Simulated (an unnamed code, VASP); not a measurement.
# WC: VASP beside the unnamed code

```
CELL_PARAMETERS angstrom
2.90050 0.00000 0.00000
-1.45025 2.51191 0.00000
0.00000 0.00000 2.82900
ATOMIC_POSITIONS crystal
W 0.98543 0.03981 0.00000
C 0.66667 0.33333 0.50000
```

Alike in both runs: task single point; functional PBEsol; k mesh 18 × 18 × 16; occupations gaussian, width 0.15 eV; no spin polarisation.

|  | VASP | unnamed code |
| --- | --- | --- |
| version | VASP 6.6.1 | unnamed code |
| potentials or method | VASP PAW PBE potentials, release 64 (W_sv, C) | scalar-relativistic, plane waves, PAW |
| plane-wave cutoff (eV) | 520 | 420 |
| valence electrons in the cell | 18 | 18 |

```tsv
	VASP	unnamed code	unnamed code less VASP
gap on the k mesh at the Fermi level (eV)	none	none	-
pressure (GPa)	3.9	2.5	-1.32
traceless stress, the component that is largest in VASP (GPa)	-5.36	-5.11	+0.245
rms of the force components (eV/Å)	1.385	1.375	-0.0096
```

VASP's potentials were made for PBE, not for PBEsol. Atom by atom the forces differ by 0.010 eV/Å (rms over components). A gap of «none» marks a metal or a gap that the smearing closes.

Spin-orbit coupling is off throughout.

Time and hardware:

- unnamed code: 36 s of wall time on 1 thread of an Arm Neoverse V1, started by `dft run input.yaml --threads 1 --pin off --max-ram 2560MiB --backend cpu --events-out ev --progress --plain --runs-dir out`.

Each time is that of a single run on a host shared with other jobs, which can slow it. A run may also have computed things that aren't shown. The unnamed code was a development build. These times show the scale of the cost.
